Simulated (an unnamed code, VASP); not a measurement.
**Two plane-wave programs on TaS2**

```
S Ta
1.0
     3.30611    0.00000    0.00000
    -1.65306    2.86318    0.00000
     0.00000    0.00000   25.92000
S Ta
2 1
Cartesian
  1.6531 0.9544 7.7109
  1.6531 0.9544 10.8473
  0.0000 1.9088 9.2800
```

Alike in both runs: task single point; functional PBE; k mesh 12 × 12 × 1; occupations gaussian, width 0.04 eV; no spin polarisation.

|  | VASP | unnamed code |
| --- | --- | --- |
| version | VASP 6.6.1 | unnamed code |
| potentials or method | VASP PAW PBE potentials, release 64 (S, Ta_pv), cutoff 400 eV | scalar-relativistic, plane waves, PAW |
| valence electrons in the cell | 23 | 25 |

The unnamed code gave:

| Item | Value |
| --- | --- |
| gap on the k mesh at the Fermi level (eV) | none |
| rms of the force components (eV/Å) | 0.054 |

Problem. Estimate VASP's values.

Solution. gap on the k mesh at the Fermi level (eV): none; rms of the force components (eV/Å): 0.057.

A gap of «none» marks a metal or a gap that the smearing closes. The functional is the same, so the differences come from potentials, cutoffs and numerics. VASP's potentials hold 23 valence electrons a cell and the unnamed code's 25, so a difference there can come from the potentials and not from the codes.

Spin-orbit coupling is off throughout.

Run times:

- unnamed code: 2.4 s of wall time on 2 threads of an Intel Xeon 6975P-C (Granite Rapids), started by `dft run input.yaml --threads 2 --pin off --max-ram 5120MiB --backend cpu --events-out ev --progress --plain --runs-dir out`.

Each time is that of a single run on a host shared with other jobs, which can slow it. A time includes anything else that the run computed. The unnamed code was a development build.
